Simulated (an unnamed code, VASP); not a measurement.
Br in VASP and in the unnamed code

The input INCAR:

```
PREC = Accurate
ENCUT = 520
EDIFF = 1E-6
ISMEAR = 0
SIGMA = 0.15
LREAL = False
LASPH = True
NELM = 60
ALGO = Normal
ISIF = 2
LWAVE = False
LCHARG = False
GGA = PE
IVDW = 12
NBANDS = 10
```

File KPOINTS:

```
Automatic mesh
0
Gamma
  22 22 22
```

POSCAR

```
Br
1.0
   -1.3979500000      1.3979500000      3.7237500000
    1.3979500000     -1.3979500000      3.7237500000
    1.3979500000      1.3979500000     -3.7237500000
Br
1
Direct
    0.0000000000      0.0000000000      0.0000000000
```

Input for the unnamed code:

```yaml
crystal:
  lattice:
    - [-1.39795, 1.39795, 3.72375]
    - [1.39795, -1.39795, 3.72375]
    - [1.39795, 1.39795, -3.72375]
  atoms:
    - { symbol: Br, position: [0.0, 0.0, 0.0] }
basis:
  ecutwfc: 420
kpoints:
  mp_grid: { grid: [22, 22, 22] }
hamiltonian:
  xc: pbe
  dispersion: d3bj
scf:
  occupations: { method: gaussian, width: 0.15 }
output:
  forces: true
  stress: true
  eigenvalues: true
```

Alike in both runs: task single point; functional PBE; dispersion D3(BJ); k mesh 22 × 22 × 22; occupations gaussian, width 0.15 eV; no spin polarisation.

```csv
,VASP,unnamed code
version,VASP 6.6.1,unnamed code
potentials or method,"VASP PAW PBE potentials, release 64 (Br)","scalar-relativistic, plane waves, PAW"
plane-wave cutoff (eV),520,420
valence electrons in the cell,7,7
```

The unnamed code gave:

* gap on the k mesh at the Fermi level (eV): none
* pressure (GPa): 1.7
* traceless stress, the component that is largest in VASP (GPa): -2.38

What did VASP give for the same quantities?

gap on the k mesh at the Fermi level (eV): none; pressure (GPa): 1.7; traceless stress, the component that is largest in VASP (GPa): -2.39.

A gap of «none» marks a metal or a gap that the smearing closes.

Cost of the runs:

- unnamed code: 5.4 s of wall time on 1 thread of an Intel Xeon 6975P-C (Granite Rapids), started by `dft run input.yaml --threads 1 --pin off --max-ram 2048MiB --backend cpu --events-out ev --progress --plain --runs-dir out`.

Each time is that of a single run on a host shared with other jobs, which can slow it. A time includes anything else that the run computed. The unnamed code was a development build.
